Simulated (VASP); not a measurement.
Here is a VASP 6.6.1 calculation.

Contents of INCAR:

```
PREC = Accurate
ENCUT = 600
EDIFF = 1E-6
ISMEAR = 0
SIGMA = 0.2
LREAL = False
LASPH = True
NELM = 120
ALGO = Normal
ISIF = 2
LWAVE = False
LCHARG = False
GGA = PE
NBANDS = 12
GGA_COMPAT = False
```

Contents of KPOINTS:

```
regular mesh
0
Gamma
  5 7 5
```

POSCAR

```
Mg2O
1.0
    3.9357968045      0.0000000000      0.6914457095
    0.0000000000      3.5812245908      0.0000000000
   -0.6903771879      0.0000000000      3.9364267096
Mg O
2 1
Direct
    0.0000000000      0.0000000000      0.5000000000
    0.5000000000      0.0000000000      0.0000000000
    0.5000000000      0.0000000000      0.5000000000
```

Potentials or basis: VASP PAW PBE potentials, release 64 (Mg, O).

Command:

```bash
$ cat potpaw_PBE.64/Mg/POTCAR potpaw_PBE.64/O/POTCAR > POTCAR
$ mpirun -np 1 vasp_std > vasp.out
```

**Question.** Predict the pressure.

**Answer.** 0.0 GPa.

**Question.** Estimate the band gap on the k mesh.

**Answer.** 0.29 eV (least direct gap 1.09 eV).

Stress tensor (GPa, compression positive):
```
-0.25  0.00 -0.02
 0.00  0.64  0.00
-0.02  0.00 -0.27
```

A k mesh can miss the band edges.

Timing: the PBE single point behind this (3 atoms in its input) took 32 s of wall time on one MPI rank of Intel Xeon 8481C. The host was shared, so the time is rough.
